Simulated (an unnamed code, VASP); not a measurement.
## One calculation of P, two programs

```xyz
8
Lattice="6.5147 -0.0103 0.0000 -1.6330 2.8267 0.0000 0.0000 0.0000 34.6378" Properties=species:S:1:pos:R:3 pbc="T T T"
P     1.6498    0.9363    8.3339
P     4.9089    0.9291    8.3361
P     0.0207    1.8803    7.0926
P     3.2806    1.8738    7.0938
P     3.2313    0.0000   11.6639
P    -0.0210    0.0021   11.6662
P    -0.0261    1.8839   12.9087
P     3.2280    1.8827   12.9047
```

Change from the starting cell: cell x2, atoms moved at random (sigma 0.05 Å) and cell strained at random (1.5 %), then relaxed without symmetry.

Alike in both runs: functional PBE; dispersion D3(BJ); k mesh 6 × 6 × 1; occupations gaussian, width 0.1 eV; no spin polarisation.

The unnamed code relaxed the structure, and its values are those at the end. VASP's run is a single point on that final structure, the one shown.

|  | VASP | unnamed code |
| --- | --- | --- |
| version | VASP 6.6.1 | unnamed code |
| potentials or method | VASP PAW PBE potentials, release 64 (P) | scalar-relativistic, plane waves, PAW |
| plane-wave cutoff (eV) | 520 | 420 |
| valence electrons in the cell | 40 | 40 |

```tsv
	VASP	unnamed code	unnamed code less VASP
gap on the k mesh at the Fermi level (eV)	1.21	1.17	-0.041
least direct gap on the mesh (eV)	1.22	1.18	-0.040
rms of the force components (eV/Å)	0.052	0.003	-0.0493
```

How long it took:

|  | unnamed code | VASP |
| --- | --- | --- |
| wall time | 276 s | not given |
| run on | 1 thread | 1 core |
| processor | Arm Neoverse V1 | Intel Xeon Platinum 8488C (Sapphire Rapids) |
| launch command | `dft run input.yaml --threads 1 --pin off --max-ram 2048MiB --backend cpu --events-out ev --progress --plain --runs-dir out` | `mpirun -np 1 vasp_std > vasp.out` |

Each time is that of a single run on a shared host, so it is rough. The unnamed code's time covers its whole relaxation, of 6 steps. The unnamed code was a development build.
